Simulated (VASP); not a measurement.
**SiNi2: single point with r2SCAN**

SiNi2:

```
Si Ni
1.0
     3.71476    0.00000    0.00000
    -1.85738    3.21708    0.00000
     0.00000    0.00000    5.10132
Si Ni
2 4
Direct
  0.33333 0.66667 0.75000
  0.66667 0.33333 0.25000
  0.00000 0.00000 0.00000
  0.00000 0.00000 0.50000
  0.33333 0.66667 0.25000
  0.66667 0.33333 0.75000
```

This cell differs from its parent crystal: biaxial strain in the a-b plane: -4.0 %, then relaxed in part.

| Property | Result |
| --- | --- |
| Program | VASP 6.6.1 |
| Task | single point |
| Functional | r2SCAN |
| Potentials or basis | VASP PAW PBE potentials, release 64 (Si, Ni) |
| Cutoff | 520 eV |
| k mesh | 12 × 12 × 8 |
| Occupations | gaussian, width 0.1 eV |
| Spin | no spin polarisation |
| Dipole correction | no |
| Further INCAR settings | ALGO = Normal; EDIFF = 1e-06; NBANDS = 33 |

* Pressure: 15.9 GPa
* Band gap on the k mesh: zero (bands 24 and 25 overlap by 4.32 eV)

Stress tensor (GPa, compression positive):
```
23.85  0.00  0.00
 0.00 23.85  0.00
 0.00  0.00  0.11
```

Levels at points of the mesh, in eV from the Fermi level:
| k point | band 20 | band 21 | band 22 | band 23 | band 24 | band 25 | band 26 | band 27 | band 28 | band 29 |
| --- | --- | --- | --- | --- | --- | --- | --- | --- | --- | --- |
| (0.00, 0.00, 0.00) | -1.33 | -0.64 | -0.64 | -0.18 | 3.49 | 3.49 | 3.60 | 3.60 | 3.87 | 4.05 |
| (0.50, 0.00, 0.00) | -1.72 | -1.72 | -1.30 | -1.17 | -0.79 | -0.73 | 1.41 | 2.09 | 3.92 | 4.07 |
| (0.00, 0.00, 0.50) | -1.37 | -1.37 | -1.37 | 2.25 | 2.25 | 3.97 | 3.97 | 3.97 | 3.97 | 4.85 |
| (0.50, 0.00, 0.50) | -1.90 | -1.40 | -1.40 | -1.08 | -1.08 | 1.14 | 1.14 | 3.78 | 3.78 | 5.50 |

Wall time 5.3 min on 1 thread of Intel(R) Xeon(R) 6975P-C (Granite Rapids) (shared host), peak memory 0.28 GiB.

Caveat: the cell differs from its parent crystal (biaxial strain in the a-b plane: -4.0 %, then relaxed in part); the stress differs along the axes, from 0 to 24 GPa; the PAW data sets were made with another functional, which shifts forces and pressure a little. Spin polarisation is off, so any magnetic state and its effect on volume and gap are missing.
